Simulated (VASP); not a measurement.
Input of a VASP 6.6.1 run:

The input INCAR:

```
  ALGO = Normal
  EDIFF = 1E-6
  EDIFFG = -0.01
  ENCUT = 600
  GGA = RP
  IBRION = 2
  ISIF = 3
  ISMEAR = -1
  LASPH = True
  LCHARG = False
  LREAL = False
  LWAVE = False
  NELM = 60
  NSW = 80
  PREC = Accurate
  SIGMA = 0.1
```

The input KPOINTS:

```
k-points
0
Gamma
  13 13 13
```

File POSCAR:

```
Fe
1.0
    2.3342634294      0.0000000000      0.0000000000
    0.0000000000      2.3342634294      0.0000000000
    0.0000000000      0.0000000000      2.3342634294
Fe
1
Direct
    0.0000000000      0.0000000000      0.0000000000
```

Potentials or basis: VASP PAW PBE potentials, release 64 (Fe).

The run is started by

```bash
$ cat potpaw_PBE.64/Fe/POTCAR > POTCAR
$ mpirun -np 1 vasp_std > vasp.out
```

**Question.** What does it give for the relaxed volume?

**Answer.** 11.93 Å³/atom.

**Question.** Predict the band gap on the k mesh.

**Answer.** Zero (band 4 reaches 7.61 eV, above the bottom of band 5 at 5.12 eV).

**Question.** What does it give for the space group after relaxing (to 0.05 Å)?

**Answer.** Pm-3m (No. 221).

**Question.** Estimate the relaxed cell.

**Answer.** a = 2.285 Å, b = 2.285 Å, c = 2.285 Å, α = 90.00°, β = 90.00°, γ = 90.00°.

Step by step:
| step | energy change (eV) | largest force (eV/Å) | pressure (GPa) | volume (Å³) |
| --- | --- | --- | --- | --- |
| 1 | 0.0000 | 0.0000 | -10.48 | 12.72 |
| 2 | -0.0023 | 0.0000 | 12.67 | 11.25 |
| 3 | -0.0276 | 0.0000 | -0.09 | 11.93 |

Caveat: the PAW data sets were made with another functional, which shifts forces and pressure a little; the run has no spin polarisation. Spin polarisation is off, so any magnetic state and its effect on volume and gap are missing.

The RPBE cell relaxation behind this took 12 s (wall time) on one MPI rank of Intel Xeon Platinum 8488C (Sapphire Rapids). The host was shared, so the time is rough.
